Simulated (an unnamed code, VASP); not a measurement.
**Si4Ni2Cl: VASP beside the unnamed code**

```
Si Ni Cl
1.0
     3.80500    0.00000    0.00000
    -1.90250    3.29523    0.00000
     0.00000    0.00000   21.95772
Si Ni Cl
4 2 1
Direct
  0.00000 0.00000 0.18217
  0.33333 0.66667 0.25291
  0.66667 0.33333 0.32392
  0.00000 0.00000 0.38974
  0.66667 0.33333 0.21754
  0.33333 0.66667 0.35796
  0.33333 0.66667 0.53092
```

Alike in both runs: task single point; functional PBE; dispersion D3(BJ); k mesh 9 × 9 × 1; occupations gaussian, width 0.1 eV; no spin polarisation.

|  | VASP | unnamed code |
| --- | --- | --- |
| version | VASP 6.6.1 | unnamed code |
| potentials or method | VASP PAW PBE potentials, release 64 (Si, Ni, Cl) | scalar-relativistic, plane waves, PAW |
| plane-wave cutoff (eV) | 520 | 420 |
| valence electrons in the cell | 43 | 59 |

The unnamed code gave:

| Property | Result |
| --- | --- |
| gap on the k mesh at the Fermi level (eV) | none |
| rms of the force components (eV/Å) | 0.280 |

Estimate VASP's values.

gap on the k mesh at the Fermi level (eV): none; rms of the force components (eV/Å): 0.279.

A gap of «none» marks a metal or a gap that the smearing closes. VASP's potentials hold 43 valence electrons a cell and the unnamed code's 59, so a difference there can come from the potentials and not from the codes.

How long it took:

- unnamed code: 16 s of wall time on 1 thread of an Intel Xeon Platinum 8488C (Sapphire Rapids), started by `dft run input.yaml --threads 1 --pin off --max-ram 3072MiB --backend cpu --events-out ev --progress --plain --runs-dir out`.

Each time is that of a single run on a shared host, so it is rough. A time includes anything else that the run computed. The unnamed code was a development build. These times show the scale of the cost.
